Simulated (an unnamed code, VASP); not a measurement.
**Two plane-wave programs on Pb**

File INCAR:

```
SYSTEM = Pb
PREC = Accurate
ENCUT = 520
EDIFF = 1E-7
ISMEAR = -1
SIGMA = 0.1
LREAL = .FALSE.
LASPH = .TRUE.
NELM = 80
ALGO = Normal
ISIF = 2
LWAVE = .FALSE.
LCHARG = .FALSE.
GGA = CA
NBANDS = 21
```

The input KPOINTS:

```
Automatic mesh
0
G
  12 12 7
  0 0 0
```

POSCAR

```
Pb
1.0
    3.5261344723      0.0000000000      0.0000000000
   -1.7630672362      3.0537220302      0.0000000000
    0.0000000000      0.0000000000      5.7900337272
Pb
2
Direct
    0.3333333333      0.6666666667      0.2500000000
    0.6666666667      0.3333333333      0.7500000000
```

Input for the unnamed code:

```yaml
crystal:
  lattice:
    - [3.5261344723, 0.0, 0.0]
    - [-1.7630672362, 3.0537220302, 0.0]
    - [0.0, 0.0, 5.7900337272]
  atoms:
    - { symbol: Pb, position: [0.3333333333, 0.6666666667, 0.25] }
    - { symbol: Pb, position: [0.6666666667, 0.3333333333, 0.75] }
hamiltonian:
  xc: lda
  pseudopotentials:
    kind: paw
    paw:
      Pb: "pseudopotentials/Pb.paw"
basis:
  ecutwfc: 420
  fft_grid_basis: typed
kpoints:
  mp_grid: { grid: [12, 12, 7], shift: [0, 0, 0] }
magnetization:
  spin_polarized: false
scf:
  occupations: { method: fermi_dirac, width: 0.1 }
  lower_state_search: "off"
output:
  stress: true
  write_density: true
  write_potential: true
  elf: true
  volumetric_format: npy
```

Alike in both runs: task single point; functional LDA; k mesh 12 × 12 × 7; occupations fermi-dirac, width 0.1 eV; no spin polarisation.

```csv
,VASP,unnamed code
version,VASP 6.6.1,unnamed code
potentials or method,"VASP PAW LDA potentials, release 64 (Pb_d), cutoff 520 eV","plane waves (420 eV) with PAW, scalar-relativistic"
valence electrons in the cell,28,28
```

|  | VASP | unnamed code | unnamed code less VASP |
| --- | --- | --- | --- |
| pressure (GPa) | -3.1 | -3.1 | -0.03 |
| traceless stress, the component that is largest in VASP (GPa) | 0.58 | 0.62 | +0.039 |

LDA's correlation is that of Perdew and Zunger in VASP and of Perdew and Wang (1992) in the unnamed code.

Spin-orbit coupling is off throughout.
